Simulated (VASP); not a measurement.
Here is a VASP 6.6.1 calculation.

File POSCAR:

```
Al
1.0
    0.0000000000      2.0248050000      2.0248050000
    2.0248050000      0.0000000000      2.0248050000
    2.0248050000      2.0248050000      0.0000000000
Al
1
Direct
    0.0000000000      0.0000000000      0.0000000000
```

File INCAR.step1:

```
  ALGO = Normal
  EDIFF = 1E-5
  EDIFFG = -0.005
  ENCUT = 550
  GGA = PE
  GGA_COMPAT = False
  IBRION = 2
  ISIF = 3
  ISMEAR = -1
  LASPH = True
  LCHARG = False
  LREAL = False
  LWAVE = True
  NELM = 120
  NELMIN = 4
  NSW = 100
  PREC = Accurate
  SIGMA = 0.05
```

Contents of INCAR.step2:

```
  ALGO = Normal
  EDIFF = 1E-7
  EDIFFG = -0.002
  ENCUT = 550
  GGA_COMPAT = False
  IBRION = 2
  ISIF = 3
  ISMEAR = -1
  ISTART = 1
  LASPH = True
  LCHARG = False
  LMIXTAU = True
  LREAL = False
  LWAVE = False
  METAGGA = R2SCAN
  NELM = 120
  NELMIN = 4
  NSW = 100
  PREC = Accurate
  SIGMA = 0.05
```

The input KPOINTS:

```
k-points
0
Gamma
  16 16 16
```

Potentials or basis: VASP PAW PBE potentials, release 64 (Al).

Command:

```bash
$ cat potpaw_PBE.64/Al/POTCAR > POTCAR
$ cp INCAR.step1 INCAR
$ mpirun -np 1 vasp_std > vasp.out
$ cp INCAR.step2 INCAR
$ mpirun -np 1 vasp_std > vasp.out
```

Task: What does it give for the band gap on the k mesh?

Result: Zero (an odd number of electrons rules out a gap without spin polarisation).

Task: Predict the relaxed volume.

Result: 15.87 Å³/atom.

The path:
```csv
step,energy change (eV),largest force (eV/Å),pressure (GPa),volume (Å³)
1,0.0000,0.0000,-3.79,16.60
2,-0.0084,0.0000,1.19,15.68
3,-0.0091,0.0000,0.04,15.87
4,-0.0091,0.0000,-0.05,15.88
5,-0.0091,0.0000,-0.05,15.88
6,-0.0091,0.0000,-0.05,15.88
7,-0.0091,0.0000,-0.05,15.88
8,-0.0091,0.0000,-0.05,15.88
9,-0.0091,0.0000,-0.05,15.88
10,-0.0091,0.0000,-0.05,15.88
11,-0.0091,0.0000,-0.05,15.88
12,-0.0091,0.0000,-0.04,15.88
13,-0.0091,0.0000,-0.04,15.88
14,-0.0091,0.0000,-0.04,15.88
15,-0.0091,0.0000,-0.03,15.88
16,-0.0091,0.0000,-0.02,15.88
17,-0.0091,0.0000,0.02,15.87
```

Caveat: the PAW data sets were made with another functional, which shifts forces and pressure a little.

Cost: the r2SCAN cell relaxation behind this took 4.2 min on one MPI rank of Intel Xeon 8481C. The host was shared with other jobs.
